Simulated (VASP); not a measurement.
The system is Cr.

```
Cr
1.0
     0.00000    2.52977    2.52977
     2.52977    0.00000    2.52977
     2.52977    2.52977    0.00000
Cr
2
Direct
  0.12500 0.12500 0.12500
  0.87500 0.87500 0.87500
```

| Item | Value |
| --- | --- |
| Program | VASP 6.6.1 |
| Task | relaxation of cell and atoms |
| Functional | PBE |
| Potentials or basis | VASP PAW PBE potentials, release 64 (Cr_pv) |
| Cutoff | 600 eV |
| k mesh | 11 × 11 × 11 |
| Occupations | fermi-dirac, width 0.1 eV |
| Spin | no spin polarisation |

At the start: pressure 2.8 GPa; volume 16.19 Å³/atom.

Task: How do energy, volume and symmetry change on relaxing?

Result: Over 3 steps the energy falls by 3.6 meV/atom and the volume is 16.61 Å³/atom (+2.6 %); space group Fd-3m (No. 227, to 0.05 Å).

The path:
| step | energy change (eV) | largest force (eV/Å) | pressure (GPa) | volume (Å³) |
| --- | --- | --- | --- | --- |
| 1 | 0.0000 | 0.0000 | 2.81 | 32.38 |
| 2 | -0.0049 | 0.0000 | -1.46 | 33.73 |
| 3 | -0.0073 | 0.0000 | 0.06 | 33.23 |

Final structure:
```
Cr
1.0
     0.00000    2.55171    2.55171
     2.55171    0.00000    2.55171
     2.55171    2.55171    0.00000
Cr
2
Direct
  0.12500 0.12500 0.12500
  0.87500 0.87500 0.87500
```

Caveat: the run has no spin polarisation.

The PBE cell relaxation behind this (2 atoms in its input) took 71 s of wall time on one MPI rank of Intel Xeon Platinum 8259CL (Skylake/Cascade Lake). The command was `mpirun -np 1 vasp_std > vasp.out`. The host was shared, so the time is rough.
